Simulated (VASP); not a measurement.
A run of VASP 6.6.1:

The input INCAR:

```
SYSTEM = Sn
  ALGO = Fast
  EDIFF = 1E-7
  ENCUT = 520
  GGA = PE
  ISIF = 2
  ISMEAR = 0
  LASPH = .True.
  LCHARG = .False.
  LREAL = .False.
  LWAVE = .False.
  NBANDS = 36
  NELM = 60
  PREC = Accurate
  SIGMA = 0.1
```

File KPOINTS:

```
k-points
0
Gamma
  12 12 6
  0 0 0
```

Contents of POSCAR:

```
Sn
1.0
    4.6914700406      0.0000002962      0.0000000000
   -2.3457352768      4.0629320882      0.0000000000
    0.0000000000      0.0000000000      7.7109308558
Sn
4
Direct
    0.0000000000      0.0000000000      0.0000743315
    0.0000000000      0.0000000000      0.3749256685
    0.3333333333      0.6666666667      0.5000743315
    0.3333333333      0.6666666667      0.8749256685
```

Potentials or basis: VASP PAW PBE potentials, release 64 (Sn_d).

Command:

```bash
$ cat potpaw_PBE.64/Sn_d/POTCAR > POTCAR
$ mpirun -np 1 vasp_std > vasp.out
```

Hardware: 1 thread of Intel(R) Xeon(R) Platinum 8488C (Sapphire Rapids), with other jobs on the host.

**Question.** Estimate the wall time of this run.

**Answer.** Run time: 4.7 min on 1 thread of Intel(R) Xeon(R) Platinum 8488C (Sapphire Rapids) (shared host), peak memory 0.44 GiB. Counts: scf iterations 15, k points 76.
